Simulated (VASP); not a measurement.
Write the native input for VASP 6.6.1 that does the following.

```yaml
Task: relaxation of cell and atoms
Functional: LDA
Potentials_or_basis: VASP PAW LDA potentials, release 64 (Cu)
Cutoff: 600 eV
k_mesh: 16 × 16 × 16
Occupations: methfessel-paxton, width 0.05 eV
Spin: no spin polarisation
Dipole_correction: no
Further_INCAR_settings: ALGO = Normal; EDIFF = 1e-07; IBRION = 2; EDIFFG = -0.01; NSW = 50; ISIF = 3
```

The structure of Cu lies in POSCAR:

```
Cu
1.0
    0.0000000000      1.8075000000      1.8075000000
    1.8075000000      0.0000000000      1.8075000000
    1.8075000000      1.8075000000      0.0000000000
Cu
1
Direct
    0.0000000000      0.0000000000      0.0000000000
```

The input as run:

INCAR

```
ALGO = Normal
EDIFF = 1E-7
EDIFFG = -0.01
ENCUT = 600
GGA = CA
GGA_COMPAT = False
IBRION = 2
ISIF = 3
ISMEAR = 1
LASPH = True
LCHARG = False
LREAL = False
LWAVE = False
NELM = 120
NELMIN = 4
NSW = 50
PREC = Accurate
SIGMA = 0.05
```

KPOINTS

```
k-points
0
Gamma
  16 16 16
```

Potentials or basis: VASP PAW LDA potentials, release 64 (Cu).

Command:

```sh
$ cat potpaw_LDA.64/Cu/POTCAR > POTCAR
$ mpirun -np 1 vasp_std > vasp.out
```

It gave:

| Item | Value |
| --- | --- |
| Relaxed volume | 10.95 Å³/atom |
| Relaxed cell | a = 2.492 Å, b = 2.492 Å, c = 2.492 Å, α = 60.00°, β = 60.00°, γ = 60.00° |
| Space group after relaxing (to 0.1 Å) | Fm-3m (No. 225) |
| Energy gained by relaxing | 34.0 meV/atom |
| Ionic steps | 3 |
| Pressure after relaxing | -0.1 GPa |
| Band gap on the k mesh | zero (an odd number of electrons rules out a gap without spin polarisation) |

It used 42 s of CPU time on 1 thread of Intel(R) Xeon(R) Processor (Emerald Rapids), on a shared host.
